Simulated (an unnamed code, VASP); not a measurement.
Mo3W in VASP and in the unnamed code

Contents of INCAR:

```
ALGO = Normal
EDIFF = 1E-7
EDIFFG = -0.08
ENCUT = 500
GGA = PE
GGA_COMPAT = False
IBRION = 2
ISIF = 3
ISMEAR = 0
LASPH = True
LCHARG = False
LREAL = False
LWAVE = False
NELM = 120
NELMIN = 4
NSW = 36
PREC = Accurate
SIGMA = 0.2
```

The input KPOINTS:

```
k-points
0
Gamma
  7 7 2
```

The input POSCAR:

```
Mo3W
1.0
    2.6068540900      0.0000000000      0.0000000000
    0.0000000000      2.6068540900      0.0000000000
    0.0000000000      0.0000000000     10.5426188500
Mo W
3 1
Direct
    0.0000000000      0.0000000000      0.2136340000
    0.0000000000      0.0000000000      0.5000000000
    0.0000000000      0.0000000000      0.7863660000
    0.0000000000      0.0000000000      0.0000000000
```

Input for the unnamed code:

```yaml
crystal:
  lattice:
    - [2.60685409, 0.0, 0.0]
    - [0.0, 2.60685409, 0.0]
    - [0.0, 0.0, 10.54261885]
  atoms:
    - { symbol: Mo, position: [0.0, 0.0, 0.213634] }
    - { symbol: Mo, position: [0.0, 0.0, 0.5] }
    - { symbol: Mo, position: [0.0, 0.0, 0.786366] }
    - { symbol: W, position: [0.0, 0.0, 0.0] }
basis:
  ecutwfc: 420
kpoints:
  mp_grid: { grid: [7, 7, 2] }
hamiltonian:
  xc: pbe
scf:
  occupations: { method: gaussian, width: 0.2 }
  lower_state_search: "off"
output:
  forces: true
  stress: true
  eigenvalues: true
relax:
  adjacent_minimum: "off"
  f_tol: 0.08
  max_steps: 16
  cell: { stress_tol: 0.8 }
```

Change from the starting cell: species swapped into the AgTe3 type (P4/mmm, No. 123).

Alike in both runs: task relaxation of cell and atoms; functional PBE; k mesh 7 × 7 × 2; occupations gaussian, width 0.2 eV; no spin polarisation.

```csv
,VASP,unnamed code
version,VASP 6.6.1,unnamed code
potentials or method,"VASP PAW PBE potentials, release 64 (Mo_sv, W_sv), cutoff 500 eV","scalar-relativistic, plane waves, PAW"
valence electrons in the cell,56,56
```

|  | VASP | unnamed code | unnamed code less VASP |
| --- | --- | --- | --- |
| gap on the k mesh at the Fermi level, each at its own relaxed structure (eV) | none | none | - |
| relaxed volume (Å³/atom) | 17.78 | 17.75 | -0.025 |
| relaxed cell length with the largest relative difference (Å) | 10.570 | 10.523 | -0.0469 |

A gap of «none» marks a metal or a gap that the smearing closes.

Neither program's run includes spin-orbit coupling.

Time and hardware:

- unnamed code: 21 s of wall time on 1 thread of an Arm Neoverse V2, started by `dft run input.yaml --threads 1 --pin off --max-ram 2560MiB --backend cpu --events-out ev --progress --plain --runs-dir out`.

Each run was timed once on a shared host, so it is rough. The unnamed code's time covers its whole relaxation, of 7 steps. The unnamed code was a development build.
